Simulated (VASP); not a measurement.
A run of VASP 6.6.1 is set up as follows.

File INCAR:

```
PREC = Accurate
ENCUT = 520
EDIFF = 1E-7
ISMEAR = 0
SIGMA = 0.15
LREAL = F
LASPH = T
NELM = 60
ALGO = Fast
ISIF = 2
LWAVE = F
LCHARG = F
GGA = PS
NBANDS = 14
```

The input KPOINTS:

```
Automatic mesh
0
Gamma
  18 18 10
```

The input POSCAR:

```
Re
1.0
    2.7502953086      0.0000000000     -0.3025324839
   -1.3751476543      2.3818256051      0.1512662420
   -0.4887619256      0.0000000000      4.4432902328
Re
2
Direct
    0.3333333333      0.6666666667      0.2500000000
    0.6666666667      0.3333333333      0.7500000000
```

Potentials or basis: VASP PAW PBE potentials, release 64 (Re).

Run with:

```console
$ cat potpaw_PBE.64/Re/POTCAR > POTCAR
$ mpirun -np 1 vasp_std > vasp.out
```

Predict the largest force.

0.792 eV/Å.

Predict the pressure.

13.9 GPa.

What does it give for the band gap on the k mesh?

Zero (bands 7 and 8 overlap by 2.89 eV).

Forces in eV/Å, atoms in the order of the input:
```
Re   0.000  0.792  0.000
Re   0.000 -0.792  0.000
```

Caveat: the cell differs from its parent crystal (engineering shear strain xz -0.2200, engineering shear strain yz +0.0000); the stress differs along the axes, from 6 to 18 GPa; the PAW data sets were made with another functional, which shifts forces and pressure a little; spin-orbit coupling is left out, which moves the levels of the heavy elements.

Time and hardware: the PBEsol single point behind this (2 atoms in its input) took 8.8 min of wall time on one MPI rank of virtual AMD Turin. The host was shared with other jobs.
